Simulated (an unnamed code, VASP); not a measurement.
Pt: VASP beside the unnamed code

The input INCAR:

```
PREC     = Accurate       # precision mode
ENCUT    = 520            # plane-wave cutoff, eV
EDIFF    = 1E-7           # SCF threshold, eV
ISMEAR   = 0              # smearing method
SIGMA    = 0.1            # smearing width, eV
LREAL    = False          # projectors in reciprocal space
LASPH    = True           # aspherical terms in the spheres
NELM     = 60             # most SCF steps
ALGO     = Fast           # electronic algorithm
ISIF     = 2              # what is computed and relaxed
LWAVE    = False          # write WAVECAR
LCHARG   = False          # write CHGCAR
GGA      = PE             # functional
NBANDS   = 17             # bands
```

Contents of KPOINTS:

```
Automatic mesh
0
Gamma
  18 18 14
```

Contents of POSCAR:

```
Pt
1.0
    1.9652045033      1.9652045033      0.0000000000
   -1.9652045033      1.9652045033      0.0000000000
    0.0000000000      0.0000000000      3.9304090067
Pt
2
Direct
    0.0000000000      0.0000000000      0.0000000000
    0.5000000000      0.5000000000      0.5000000000
```

Input for the unnamed code:

```yaml
crystal:
  lattice:
    - [1.9652045033, 1.9652045033, 0.0]
    - [-1.9652045033, 1.9652045033, 0.0]
    - [0.0, 0.0, 3.9304090067]
  atoms:
    - { symbol: Pt, position: [0.0, 0.0, 0.0] }
    - { symbol: Pt, position: [0.5, 0.5, 0.5] }
basis:
  ecutwfc: 420
kpoints:
  mp_grid: { grid: [18, 18, 14] }
hamiltonian:
  xc: pbe
scf:
  occupations: { method: gaussian, width: 0.1 }
output:
  forces: true
  stress: true
  eigenvalues: true
```

Change from the starting cell: equal strain along all axes, cell held, atoms relaxed: -1.0 %.

Alike in both runs: task single point; functional PBE; k mesh 18 × 18 × 14; occupations gaussian, width 0.1 eV; no spin polarisation.

|  | VASP | unnamed code |
| --- | --- | --- |
| version | VASP 6.6.1 | unnamed code |
| potentials or method | VASP PAW PBE potentials, release 64 (Pt) | scalar-relativistic, plane waves, PAW |
| plane-wave cutoff (eV) | 520 | 420 |
| valence electrons in the cell | 20 | 36 |

```tsv
	VASP	unnamed code	unnamed code less VASP
gap on the k mesh at the Fermi level (eV)	none	none	-
pressure (GPa)	7.6	8.1	+0.49
```

A gap of «none» marks a metal or a gap that the smearing closes. With one functional, cell and mesh, what is left measures potentials, basis and numerics. VASP's potentials hold 20 valence electrons a cell and the unnamed code's 36, so a difference there can come from the potentials and not from the codes.

Neither program's run includes spin-orbit coupling.

How long it took:

- unnamed code: 12 s of wall time on 1 thread of an Arm Neoverse V2, started by `dft run input.yaml --threads 1 --pin off --max-ram 2560MiB --backend cpu --events-out ev --progress --plain --runs-dir out`.

Each run was timed once on a host shared with other jobs, which can slow it. A time includes anything else that the run computed. The unnamed code was a development build.
